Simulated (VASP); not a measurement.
Here is a VASP 6.6.1 calculation.

INCAR

```
ALGO = Normal
DIPOL = 0.5 0.5 0.289
EDIFF = 1E-6
ENCUT = 400
GGA_COMPAT = F
IDIPOL = 3
ISIF = 2
ISMEAR = 0
LASPH = T
LCHARG = F
LDIPOL = T
LREAL = F
LWAVE = F
NBANDS = 12
NELM = 120
NELMDL = -8
PREC = Accurate
SIGMA = 0.03
```

File KPOINTS:

```
k-points
0
Gamma
  12 12 1
```

Contents of POSCAR:

```
Sb
1.0
    4.0057223115      0.0000000000      0.0000000000
   -2.0028611557      3.4690572823      0.0000000000
    0.0000000000      0.0000000000     27.1000000030
Sb
2
Direct
    0.3333333333      0.6666666667      0.2587665593
    0.6666666667      0.3333333333      0.3187242155
```

Potentials or basis: VASP PAW LDA potentials, release 64 (Sb).

Run with:

```bash
$ cat potpaw_LDA.64/Sb/POTCAR > POTCAR
$ mpirun -np 1 vasp_std > vasp.out
```

Problem. Predict the band gap on the k mesh.

Solution. 1.11 eV (least direct gap 1.68 eV).

Problem. What does it give for the largest force?

Solution. 0.160 eV/Å.

Forces in eV/Å, atoms in the order of the input:
```
Sb   0.000  0.000 -0.160
Sb   0.000  0.000  0.160
```

Caveat: spin-orbit coupling is left out, which moves the levels of the heavy elements.

Time and hardware: the LDA single point behind this (2 atoms in its input) took 1.8 min (wall time) on one MPI rank of Intel Xeon 8481C. The host was shared with other jobs, which can slow a run.
